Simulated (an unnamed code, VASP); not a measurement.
**Two plane-wave programs on Ag**

```
Ag
1.0
     6.63496   -0.00004    0.15676
    -0.00005    8.14832    0.00414
     2.23194    1.35848    0.91530
Ag
3
Direct
  0.00000 0.66667 0.00000
  0.00000 0.33333 0.00000
  0.00000 0.00000 0.00000
```

Change from the starting cell: band edges of the strained film's bulk.

Alike in both runs: task single point; functional LDA; k mesh 5 × 5 × 39; occupations gaussian, width 0.1 eV; no spin polarisation.

```csv
,VASP,unnamed code
version,VASP 6.6.1,unnamed code
potentials or method,"VASP PAW LDA potentials, release 64 (Ag)","scalar-relativistic, plane waves, PAW"
plane-wave cutoff (eV),500,420
valence electrons in the cell,33,57
```

The unnamed code gave:

- gap on the k mesh at the Fermi level (eV): none
- pressure (GPa): 5.6
- traceless stress, the component that is largest in VASP (GPa): -5.60

Task: Estimate VASP's values.

Result: gap on the k mesh at the Fermi level (eV): none; pressure (GPa): 5.8; traceless stress, the component that is largest in VASP (GPa): -5.62.

LDA's correlation is that of Perdew and Zunger in VASP and of Perdew and Wang (1992) in the unnamed code. A gap of «none» marks a metal or a gap that the smearing closes. VASP's potentials hold 33 valence electrons a cell and the unnamed code's 57, so a difference there can come from the potentials and not from the codes.

The k mesh is coarse, so the values compare programs but aren't converged.

Time and hardware:

|  | VASP | unnamed code |
| --- | --- | --- |
| wall time | not given | 2.8 s |
| run on | 1 core | 8 threads |
| processor | virtual AMD Turin | Intel Xeon Gold 6455B (Sapphire Rapids) |
| launch command | `mpirun -np 1 vasp_std > vasp.out` | `dft run input.yaml --threads 8 --pin off --max-ram 20480MiB --backend cpu --events-out ev --progress --plain --runs-dir out` |

Each run was timed once on a shared host, so it is rough. A run may also have computed things that aren't shown. The unnamed code was a development build. These times show the scale of the cost.
